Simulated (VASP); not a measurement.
**RaSe: single point with PBE**

Crystal: RaSe.

```xyz
2
Lattice="4.2532 0.0000 0.0000 0.0000 4.2532 0.0000 0.0000 0.0000 4.2532" Properties=species:S:1:pos:R:3 pbc="T T T"
Ra    0.0000    0.0000    0.0000
Se    2.1266    2.1266    2.1266
```

- Program: VASP 6.6.1
- Task: single point
- Functional: PBE
- Potentials or basis: VASP PAW PBE potentials, release 64 (Ra_sv, Se)
- Cutoff: 520 eV
- k mesh: 6 × 6 × 6
- Occupations: gaussian, width 0.05 eV
- Spin: no spin polarisation

| Quantity | Value |
| --- | --- |
| Pressure | -3.2 GPa |
| Band gap on the k mesh | 1.63 eV (least direct gap 1.74 eV) |

Levels at points of the mesh, in eV from the valence-band top:
```csv
k point,band 4,band 5,band 6,band 7,band 8,band 9,band 10,band 11,band 12,band 13
"(0.00, 0.00, 0.00)",-10.97,-10.97,-0.11,-0.11,-0.11,1.63,1.81,1.81,6.37,6.37
"(0.50, 0.00, 0.00)",-10.90,-10.09,-2.61,-0.47,-0.47,2.67,5.20,5.27,5.69,6.60
"(0.50, 0.50, 0.00)",-10.84,-10.77,-1.17,-1.17,0.00,1.84,3.05,4.36,4.36,7.51
"(0.50, 0.50, 0.50)",-11.39,-10.58,-2.10,-2.10,-2.10,6.37,6.37,6.37,6.81,6.81
```

It took 9.9 s on 1 thread of Intel(R) Xeon(R) 6975P-C (Granite Rapids) (shared host), peak memory 0.19 GiB.

Caveat: the cell stands under tension; spin-orbit coupling is left out, which moves the levels of the heavy elements. A k mesh can miss the band edges.
